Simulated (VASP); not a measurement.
B3Sb2As:

```
As B Sb
1.0
    -1.76244    5.28731    2.49246
     1.76244   -5.28731    2.49246
     1.76244    5.28731   -2.49246
As B Sb
1 3 2
Cartesian
  0.0000 0.0000 0.0000
  1.7624 0.0000 1.2462
  1.7624 3.5249 1.2462
  0.0000 1.7624 3.7387
  0.0000 3.5249 0.0000
  0.0000 7.0497 0.0000
```

| Quantity | Value |
| --- | --- |
| Program | VASP 6.6.1 |
| Task | relaxation of cell and atoms |
| Functional | PBE |
| Potentials or basis | VASP PAW PBE potentials, release 64 (As, B, Sb) |
| Cutoff | 500 eV |
| k mesh | 8 × 8 × 8 |
| Occupations | fermi-dirac, width 0.02 eV |
| Spin | no spin polarisation |

At the start: pressure 12.9 GPa; volume 15.48 Å³/atom.

Q: How do energy, volume and symmetry change on relaxing?

A: Over 13 steps the energy falls by 110.9 meV/atom and the volume is 16.85 Å³/atom (+8.8 %); space group Imm2 (No. 44, to 0.1 Å) before and after.

The path:
| step | energy change (eV) | largest force (eV/Å) | pressure (GPa) | volume (Å³) |
| --- | --- | --- | --- | --- |
| 1 | 0.0000 | 2.1130 | 12.89 | 92.90 |
| 2 | -0.3911 | 0.3590 | -7.83 | 110.68 |
| 3 | -0.5593 | 0.8091 | -2.11 | 103.75 |
| 4 | -0.6486 | 0.3463 | -0.85 | 102.08 |
| 5 | -0.6635 | 0.1673 | 0.05 | 101.11 |
| 6 | -0.6635 | 0.1564 | 0.00 | 101.17 |
| 7 | -0.6647 | 0.0639 | 0.00 | 101.12 |
| 8 | -0.6650 | 0.0484 | 0.00 | 101.13 |
| 9 | -0.6652 | 0.0123 | -0.01 | 101.13 |
| 10 | -0.6652 | 0.0144 | -0.01 | 101.13 |
| 11 | -0.6652 | 0.0051 | 0.01 | 101.11 |
| 12 | -0.6652 | 0.0054 | 0.01 | 101.11 |
| 13 | -0.6652 | 0.0021 | 0.00 | 101.12 |

Final structure:
```
CELL_PARAMETERS angstrom
-1.81197 5.43685 2.56622
1.81197 -5.43685 2.56622
1.81197 5.43685 -2.56622
ATOMIC_POSITIONS crystal
As 0.99700 0.99700 0.00000
B 0.22351 0.72351 0.50000
B 0.60694 0.76399 0.84295
B 0.92104 0.76399 0.15705
Sb 0.33581 0.00076 0.33506
Sb 0.66570 0.00076 0.66494
```

The PBE cell relaxation behind this (6 atoms in its input) took 41 min of wall time on one MPI rank of virtual AMD Turin. Launch command: `mpirun -np 1 vasp_std > vasp.out`. The host was shared with other jobs.
